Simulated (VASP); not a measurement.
# Mn (Pm-3m) in VASP: notebook, part 2 of 2

VASP 6.6.1. Earlier steps stand in the parts before.

### Step 3. Single point, PBE

INCAR reads:

```
PREC     = Accurate       # precision mode
ENCUT    = 500            # plane-wave cutoff, eV
EDIFF    = 1E-6           # SCF threshold, eV
ISMEAR   = -1             # smearing method
SIGMA    = 0.1            # smearing width, eV
LREAL    = False          # projectors in reciprocal space
LASPH    = True           # aspherical terms in the spheres
NELM     = 120            # most SCF steps
ALGO     = Normal         # electronic algorithm
ISIF     = 2              # what is computed and relaxed
LWAVE    = False          # write WAVECAR
LCHARG   = False          # write CHGCAR
GGA      = PE             # functional
NBANDS   = 12             # bands
GGA_COMPAT= False
```

KPOINTS reads:

```
Automatic mesh
0
Gamma
  13 13 13
```

POSCAR reads:

```
Mn
1.0
    2.2846319817      0.0000000000      0.0000000000
    0.0000000000      2.2846319817      0.0000000000
    0.0000000000      0.0000000000      2.2846319817
Mn
1
Direct
    0.0000000000      0.0000000000      0.0000000000
```

Potentials or basis: VASP PAW PBE potentials, release 64 (Mn_pv).

Command:

```console
cat potpaw_PBE.64/Mn_pv/POTCAR > POTCAR
mpirun -np 1 vasp_std > vasp.out
```

OUTCAR:

```text
PREC = Accurate
   ENCUT = 500
   EDIFF = 1E-6
   ISMEAR = -1
   LREAL = False
   LASPH = True
   NELM = 120
   ISIF = 2
   GGA = PE

 ion  position               nearest neighbor table
   1  0.000  0.000  0.000-

  LATTYP: Found a simple cubic cell.
 ALAT       =     2.2846319817

  Lattice vectors:

 A1 = (   2.2846319817,   0.0000000000,   0.0000000000)
 A2 = (   0.0000000000,   2.2846319817,   0.0000000000)
 A3 = (   0.0000000000,   0.0000000000,   2.2846319817)

Analysis of symmetry for initial positions (statically):
=====================================================================
 Subroutine PRICEL returns:
 Original cell was already a primitive cell.

 Routine SETGRP: Setting up the symmetry group for a
 simple cubic supercell.

 Subroutine GETGRP returns: Found 48 space group operations
 (whereof 48 operations were pure point group operations)
 out of a pool of 48 trial point group operations.

The static configuration has the point symmetry O_h .

Analysis of symmetry for dynamics (positions and initial velocities):
=====================================================================
 Subroutine PRICEL returns:
 Original cell was already a primitive cell.

 Routine SETGRP: Setting up the symmetry group for a
 simple cubic supercell.

 Subroutine GETGRP returns: Found 48 space group operations
 (whereof 48 operations were pure point group operations)
 out of a pool of 48 trial point group operations.

The dynamic configuration has the point symmetry O_h .

 Subroutine INISYM returns: Found 48 space group operations
 (whereof 48 operations are pure point group operations),
 and found     1 'primitive' translations

----------------------------------------------------------------------------------------

                                     Primitive cell

  volume of cell :      11.9247

  direct lattice vectors                    reciprocal lattice vectors
     2.284631982  0.000000000  0.000000000     0.437707258  0.000000000  0.000000000
     0.000000000  2.284631982  0.000000000     0.000000000  0.437707258  0.000000000
     0.000000000  0.000000000  2.284631982     0.000000000  0.000000000  0.437707258

  length of vectors
     2.284631982  2.284631982  2.284631982     0.437707258  0.437707258  0.437707258

  position of ions in fractional coordinates (direct lattice)
     0.000000000  0.000000000  0.000000000

  ion indices of the primitive-cell ions
   primitive index   ion index
                 1           1

----------------------------------------------------------------------------------------

 KPOINTS: Automatic mesh

Automatic generation of k-mesh.
 Grid dimensions read from file:
 generate k-points for:   13   13   13

 Generating k-lattice:

  Cartesian coordinates                     Fractional coordinates (reciprocal lattice)
     0.033669789  0.000000000  0.000000000     0.076923077  0.000000000  0.000000000
     0.000000000  0.033669789  0.000000000     0.000000000  0.076923077  0.000000000
     0.000000000  0.000000000  0.033669789     0.000000000  0.000000000  0.076923077

  Length of vectors
     0.033669789  0.033669789  0.033669789

  Shift w.r.t. Gamma in fractional coordinates (k-lattice)
     0.000000000  0.000000000  0.000000000

 Subroutine IBZKPT returns following result:
 ===========================================

 Found     84 irreducible k-points:

 Following reciprocal coordinates:
            Coordinates               Weight
  0.000000  0.000000  0.000000      1.000000
  0.076923  0.000000  0.000000      6.000000
  0.153846  0.000000  0.000000      6.000000
  0.230769  0.000000  0.000000      6.000000
  0.307692  0.000000  0.000000      6.000000
  0.384615  0.000000  0.000000      6.000000
[... 16 lines left out ...]
  0.307692  0.307692  0.000000     12.000000
  0.384615  0.307692  0.000000     24.000000
 [... further k-points ...]
   k-points           NKPTS =     84   k-points in BZ     NKDIM =     84   number of bands    NBANDS=     12
   number of dos      NEDOS =    301   number of ions     NIONS =      1
   total plane-waves  NPLWV =   5832
   dimension x,y,z NGX =    18 NGY =   18 NGZ =   18
   dimension x,y,z NGXF=    36 NGYF=   36 NGZF=   36
   ions per type =               1
   NGX,Y,Z   is equivalent  to a cutoff of  13.10, 13.10, 13.10 a.u.
   NGXF,Y,Z  is equivalent  to a cutoff of  26.20, 26.20, 26.20 a.u.
 SYSTEM =  unknown system
   PREC   = accura    normal or accurate (medium, high low for compatibility)
   ISTART =      0    job   : 0-new  1-cont  2-samecut
   ICHARG =      2    charge: 1-file 2-atom 10-const
   ISPIN  =      1    spin polarized calculation?
   LNONCOLLINEAR =      F non collinear calculations
   LSORBIT =      F    spin-orbit coupling
   LASPH  =      T    aspherical Exc in radial PAW
   ENCUT  =  500.0 eV  36.75 Ry    6.06 a.u.   4.17  4.17  4.17*2*pi/ulx,y,z
   NELM   =    120;   NELMIN=  2; NELMDL= -5     # of ELM steps
   EDIFF  = 0.1E-05   stopping-criterion for ELM
   LREAL  =      F    real-space projection
   EDIFFG = 0.1E-04   stopping-criterion for IOM
   NSW    =      0    number of steps for IOM
   IBRION =     -1    ionic relax: 0-MD 1-quasi-New 2-CG
   NFREE  =      0    steps in history (QN), initial steepest desc. (CG)
   ISIF   =      2    stress and relaxation
   ISYM   =      2    0-nonsym 1-usesym 2-fastsym
   POTIM  = 0.5000    time-step for ionic-motion
   TEBEG  =    0.0;   TEEND  =   0.0 temperature during run
   PSTRESS=    0.0 pullay stress
   NELECT =      13.0000    total number of electrons
   NUPDOWN=      -1.0000    fix difference up-down
   EMIN   =  10.00;   EMAX   =-10.00  energy-range for DOS
   EFERMI =   0.00;   METHOD = LEGACY
   ISMEAR =    -1;   SIGMA  =   0.10  broadening in eV -4-tet -1-fermi 0-gaus
   EFERMI_NEDOS =   21; number of points for ismear=-14 and -15
   IALGO  =     38    algorithm
   IMIX   =      4    mixing-type and parameters
     AMIX     =   0.40;   BMIX     =  1.00
     AMIX_MAG =   1.60;   BMIX_MAG =  1.00
  volume/ion in A,a.u.               =      11.92        80.47
  Fermi-wavevector in a.u.,A,eV,Ry     =   1.684896  3.183991 38.625221  2.838874
  Thomas-Fermi vector in A             =   2.767836
   LORBIT       =      0    0 simple, 1 ext, 2 COOP (PROOUT), +10 PAW based schemes
   GGA     = PE    functional components
   LHFCALC =     F    Hartree Fock is set to
   AEXX    =    0.0000 exact exchange contribution
   IVDW    =     0    specifies the selected vdW correction
   LEPSILON=     F    determine dielectric tensor
   LRPA    =     F    only Hartree local field effects (RPA)
 non-spin polarized calculation
  energy-cutoff  :      500.00
  volume of cell :       11.92
 maximum number of plane-waves:       312
 NGX is ok and might be reduce to    18

 number of electron      13.0000022 magnetization

 Free energy of the ion-electron system (eV)
  ---------------------------------------------------
  ext. energy  EPLUGINS =         0.00000000
  ---------------------------------------------------
  free energy    TOTEN  =        -8.08706862 eV

  energy without entropy =       -8.02597355  energy(sigma->0) =       -8.05652108

 E-fermi :   9.4374     XC(G=0): -13.2755

 val. band max:        9.4064165876   @ k =   0.3846   0.3846   0.0769
 cond. band min:       9.4486736053   @ k =   0.3846   0.3846   0.0769
 fundamental gap:      0.0422570177
 Fermi energy:         9.4374340309

 k-point     1 :       0.0000    0.0000    0.0000
  band No.  band energies     occupation
      1     -38.2753      2.00000
      2     -38.2753      2.00000
      3     -38.2753      2.00000
      4       1.4520      2.00000
      5       5.7834      2.00000
      6       5.7834      2.00000
      7      11.0948      0.00000
      8      11.0948      0.00000
      9      11.0948      0.00000
     10      29.7844      0.00000
     11      29.7844      0.00000
     12      29.7844      0.00000

 k-point     2 :       0.0769    0.0000    0.0000
  band No.  band energies     occupation
      1     -38.3264      2.00000
      2     -38.2709      2.00000
      3     -38.2709      2.00000
      4       1.6451      2.00000
      5       5.8220      2.00000
      6       5.9121      2.00000
      7      10.9768      0.00000
      8      10.9768      0.00000
      9      11.1040      0.00000
     10      27.9535      0.00000
     11      30.0725      0.00000
     12      30.0725      0.00000
[... 316 lines left out ...]
 k-point    24 :       0.3846    0.3077    0.0000
  band No.  band energies     occupation
      1     -38.9568      2.00000
      2     -38.7730      2.00000
      3     -38.1592      2.00000
      4       5.3460      2.00000
      5       6.7602      2.00000
      6       9.4591      0.89198
      7       9.7283      0.10347
      8      10.1142      0.00230
      9      11.5671      0.00000
     10      18.2124      0.00000
     11      24.1885      0.00000
     12      30.2500      0.00000

 [... further k-points ...]
[... 5 lines left out ...]
  --------------------------------------------------------------------------------------
  -------------------------------------------------------------------------------------
  Total        0.0051188      0.0051188      0.0051188     -0.0000000     -0.0000000      0.0000000
  in kB        0.6877434      0.6877434      0.6877434     -0.0000000     -0.0000000      0.0000000
  external PRESSURE =       0.6877434 kB  Pullay stress =       0.0000000 kB

 VOLUME and BASIS-vectors are now :
 -----------------------------------------------------------------------------
  energy-cutoff  :      500.00
  volume of cell :       11.92
      direct lattice vectors                 reciprocal lattice vectors
     2.284631982  0.000000000  0.000000000     0.437707258  0.000000000  0.000000000
     0.000000000  2.284631982  0.000000000     0.000000000  0.437707258  0.000000000
     0.000000000  0.000000000  2.284631982     0.000000000  0.000000000  0.437707258

 POSITION                                       TOTAL-FORCE (eV/Angst)
 -----------------------------------------------------------------------------------
      0.00000      0.00000      0.00000         0.000000      0.000000      0.000000
 -----------------------------------------------------------------------------------
    total drift:                                0.000000      0.000000      0.000000

  FREE ENERGIE OF THE ION-ELECTRON SYSTEM (eV)
  ---------------------------------------------------
  free  energy   TOTEN  =        -8.0870686195 eV

  energy  without entropy=       -8.0259735464  energy(sigma->0) =       -8.05652108
```

Wall time 8.5 s (1 thread of Intel Xeon 8481C, shared host); peak memory 0.12 GiB.

What came out:

```yaml
Free_energy: -8.0871 eV
Pressure: 0.1 GPa
Band_gap_on_the_k_mesh: zero (an odd number of electrons rules out a gap without spin polarisation)
```

Caveat: the run has no spin polarisation.

The gap in the log of VASP goes by the Fermi energy; the results here count the filled bands.